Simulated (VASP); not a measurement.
## Cs4Pb4I3Br9: single point with PBEsol

Crystal: Cs4Pb4I3Br9.

```
Cs Pb I Br
1.0
    11.78892    0.00000    0.00000
     0.00000   11.78892    0.00000
     0.00000    0.00000   11.78892
Cs Pb I Br
8 8 6 18
Direct
  0.95669 0.99454 0.01109
  0.98658 0.95096 0.53698
  0.01353 0.50689 0.02187
  0.97674 0.47590 0.53289
  0.50819 0.01594 0.96859
  0.49931 0.99172 0.45315
  0.54313 0.51900 0.02533
  0.49150 0.54633 0.51034
  0.24789 0.24661 0.24184
  0.23696 0.25682 0.74330
  0.25379 0.76129 0.24752
  0.24893 0.74109 0.75338
  0.76342 0.24930 0.25068
  0.75191 0.24724 0.74730
  0.75805 0.75216 0.25328
  0.74790 0.74358 0.75372
  0.30717 0.31296 0.99195
  0.18398 0.19041 0.49207
  0.50610 0.29797 0.30238
  0.49528 0.21300 0.68868
  0.20819 0.99807 0.81039
  0.20606 0.50508 0.30380
  0.26005 0.69437 0.00205
  0.26384 0.79616 0.50136
  0.70932 0.25570 0.99849
  0.80724 0.21652 0.49837
  0.77037 0.72914 0.00325
  0.74114 0.76140 0.50297
  0.00446 0.23584 0.17917
  0.99306 0.29328 0.79664
  0.00435 0.80627 0.25467
  0.99679 0.71233 0.74556
  0.50632 0.72276 0.25598
  0.49876 0.76980 0.75917
  0.30721 0.00363 0.20167
  0.25162 0.49986 0.68539
  0.71561 0.00018 0.22240
  0.77360 0.99480 0.76900
  0.79720 0.50139 0.25896
  0.71318 0.49619 0.72961
```

```json
{
  "Program": "VASP 6.6.1",
  "Task": "single point",
  "Functional": "PBEsol",
  "Potentials or basis": "VASP PAW PBE potentials, release 64 (Cs_sv, Pb_d, I, Br)",
  "Cutoff": "500 eV",
  "k mesh": "1 × 1 × 1, shifted",
  "Occupations": "fermi-dirac, width 0.05 eV",
  "Spin": "no spin polarisation",
  "Dipole correction": "no",
  "Further INCAR settings": "LREAL = Auto; ALGO = Normal; EDIFF = 1e-06; NBANDS = 202; ISYM = 0"
}
```

The pressure is 0.0 GPa. The largest force is 0.041 eV/Å. The band gap on the k mesh is 2.73 eV (least direct gap 2.76 eV).

Forces on the atoms (eV/Å):
```
Cs   0.010 -0.011  0.007
Cs  -0.002  0.005 -0.006
Cs   0.000 -0.008 -0.002
Cs   0.005 -0.002  0.005
Cs  -0.012  0.012 -0.004
Cs   0.005  0.000 -0.006
Cs  -0.008  0.013 -0.018
Cs   0.006  0.002  0.007
Pb   0.006  0.005  0.009
Pb   0.012 -0.020  0.001
Pb  -0.007 -0.004  0.007
Pb   0.004  0.009  0.004
Pb  -0.035  0.016 -0.013
Pb   0.005 -0.006  0.005
Pb   0.015 -0.008 -0.010
Pb  -0.011 -0.003  0.003
I   -0.001  0.002  0.010
I    0.000  0.007  0.001
I    0.000 -0.032  0.005
I   -0.021  0.008  0.002
I   -0.010  0.000 -0.005
I    0.004  0.001 -0.009
Br   0.001  0.004 -0.006
Br   0.001  0.000  0.005
Br   0.013  0.008 -0.011
Br   0.003 -0.001  0.009
Br  -0.001  0.008  0.004
Br  -0.011  0.012  0.003
Br   0.003 -0.006  0.006
Br   0.017  0.007 -0.003
Br   0.009 -0.007 -0.002
Br   0.013  0.005 -0.009
Br  -0.006  0.010 -0.003
Br   0.002 -0.013  0.013
Br  -0.002  0.001 -0.008
Br   0.004 -0.008 -0.004
Br   0.006 -0.009  0.003
Br  -0.009  0.002  0.001
Br  -0.009  0.009  0.009
Br   0.007 -0.006  0.002
```

Stress tensor (GPa, compression positive):
```
 0.04  0.13 -0.03
 0.13 -0.02  0.00
-0.03  0.00 -0.07
```

Levels at points of the mesh, in eV from the valence-band top:
```csv
k point,band 174,band 175,band 176,band 177,band 178,band 179
"(0.25, 0.25, 0.25)",-0.41,-0.32,-0.04,2.77,2.87,2.96
```

Wall time 53 min on 1 thread of Intel Xeon 8259CL (shared host), peak memory 1.8 GiB.

Caveat: the PAW data sets were made with another functional, which shifts forces and pressure a little; spin-orbit coupling is left out, which moves the levels of the heavy elements; a shifted mesh leaves out Γ, where band edges can lie. A k mesh can miss the band edges.
